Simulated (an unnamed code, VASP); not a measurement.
CuCl in VASP and in the unnamed code

```
CELL_PARAMETERS angstrom
0.00000 2.57911 2.57911
2.57911 0.00000 2.57911
2.57911 2.57911 0.00000
ATOMIC_POSITIONS crystal
Cu 0.00000 0.00000 0.00000
Cl 0.25000 0.25000 0.25000
```

Change from the starting cell: hydrostatic strain -3.7%.

Alike in both runs: task single point; functional PBE; k mesh 8 × 8 × 8; occupations fermi-dirac, width 0.02 eV; no spin polarisation.

|  | VASP | unnamed code |
| --- | --- | --- |
| version | VASP 6.6.1 | unnamed code |
| potentials or method | VASP PAW PBE potentials, release 64 (Cu, Cl) | plane waves, PAW |
| plane-wave cutoff (eV) | 600 | 420 |
| valence electrons in the cell | 18 | 26 |

|  | VASP | unnamed code | unnamed code less VASP |
| --- | --- | --- | --- |
| gap on the k mesh at the Fermi level (eV) | 0.86 | 0.85 | -0.010 |
| pressure (GPa) | 11.1 | 10.8 | -0.24 |

With one functional, cell and mesh, what is left measures potentials, basis and numerics. VASP's potentials hold 18 valence electrons a cell and the unnamed code's 26, so a difference there can come from the potentials and not from the codes.

Cost of the runs:

|  | VASP | unnamed code |
| --- | --- | --- |
| wall time | not given | 0.85 s |
| run on | 1 core | 4 threads |
| processor | Intel Xeon 8259CL | not recorded |
| launch command | `mpirun -np 1 vasp_std > vasp.out` | `dft run input.yaml --threads 4 --pin off --max-ram 3686MiB --backend cpu --events-out ev --progress --plain --runs-dir out` |

Each time is that of a single run on a host shared with other jobs, which can slow it. A run may also have computed things that aren't shown. The unnamed code was a development build. These times show the scale of the cost.
